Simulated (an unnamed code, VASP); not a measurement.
# C in VASP and in the unnamed code

```xyz
2
Lattice="0.0000 1.8335 1.7689 1.8335 0.0000 1.7689 1.8335 1.8335 0.0000" Properties=species:S:1:pos:R:3 pbc="T T T"
C     0.0000    0.0000    0.0000
C     0.9168    0.9168    0.8845
```

Change from the starting cell: epitaxial_xy strain +3.0%.

Alike in both runs: task single point; functional HSE06; k mesh 8 × 8 × 8; no spin polarisation.

|  | VASP | unnamed code |
| --- | --- | --- |
| version | VASP 6.6.1 | unnamed code |
| potentials or method | VASP PAW PBE potentials, release 64 (C) | plane waves, PAW |
| plane-wave cutoff (eV) | 520 | 420 |
| occupations | gaussian, width 0.01 eV | fixed |
| valence electrons in the cell | 8 | 8 |

VASP gave:

| Property | Result |
| --- | --- |
| gap on the k mesh at the Fermi level (eV) | 4.24 |
| pressure (GPa) | -26.6 |
| traceless stress, the component that is largest in VASP (GPa) | 21.46 |

Which values does the unnamed code return?

gap on the k mesh at the Fermi level (eV): 4.25; pressure (GPa): -27.2; traceless stress, the component that is largest in VASP (GPa): 21.47.

The unnamed code's warnings: stress exchange threshold loose, stress scf threshold loose.

Time and hardware:

|  | VASP | unnamed code |
| --- | --- | --- |
| wall time | not given | 24 s |
| run on | 1 core | 2 threads |
| processor | AMD EPYC 9R45 (Zen 5) | AMD EPYC 7R13 (Zen 3) |
| GPUs | none | 1 NVIDIA H100 GPU |
| launch command | `mpirun -np 1 vasp_std > vasp.out` | not recorded |

Each run was timed once on a host shared with other jobs, which can slow it. A run may also have computed things that aren't shown. The unnamed code was a development build. These times show the scale of the cost.
